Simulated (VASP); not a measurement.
Input of a VASP 6.6.1 run:

INCAR

```
SYSTEM = Hf5H2
ALGO = Normal ; EDIFF = 1E-6
ENCUT = 500 ; GGA = PE
GGA_COMPAT = .FALSE. ; ISIF = 2
ISMEAR = 0 ; LASPH = .TRUE.
LCHARG = .FALSE. ; LREAL = .FALSE.
LWAVE = .FALSE. ; NBANDS = 35
NELM = 120 ; PREC = Accurate
SIGMA = 0.2
```

The input KPOINTS:

```
k-points
0
G
  3 3 4
  0 0 0
```

Contents of POSCAR:

```
Hf5H2
1.0
    6.5755383258      0.0000000000      0.0000000000
    0.0000000000      6.5755383258      0.0000000000
    0.0000000000      0.0000000000      2.9918495227
Hf H
5 2
Direct
    0.7958293023      0.5000000000      0.0000000000
    0.2041706977      0.5000000000      0.0000000000
    0.5000000000      0.7958293023      0.0000000000
    0.5000000000      0.2041706977      0.0000000000
    0.0000000000      0.0000000000      0.5000000000
    0.0000000000      0.5000000000      0.5000000000
    0.5000000000      0.0000000000      0.5000000000
```

Potentials or basis: VASP PAW PBE potentials, release 64 (Hf_pv, H).

Launch:

```console
$ cat potpaw_PBE.64/Hf_pv/POTCAR potpaw_PBE.64/H/POTCAR > POTCAR
$ mpirun -np 1 vasp_std > vasp.out
```

Task: Estimate the largest force.

Result: 0.017 eV/Å.

Task: Estimate the band gap on the k mesh.

Result: Zero (bands 26 and 27 overlap by 0.85 eV).

Task: Predict the pressure.

Result: -0.3 GPa.

Forces on the atoms (eV/Å):
```
Hf   0.017  0.000  0.000
Hf  -0.017  0.000  0.000
Hf   0.000  0.017  0.000
Hf   0.000 -0.017  0.000
Hf   0.000  0.000  0.000
H    0.000  0.000  0.000
H    0.000  0.000  0.000
```

Caveat: the k points lie up to 0.53 Å⁻¹ apart, too coarse for converged energies and pressures of a metal; spin-orbit coupling is left out, which moves the levels of the heavy elements.

Run time: the PBE single point behind this (7 atoms in its input) took 56 s on one MPI rank of Intel Xeon (Emerald Rapids). The host was shared with other jobs.
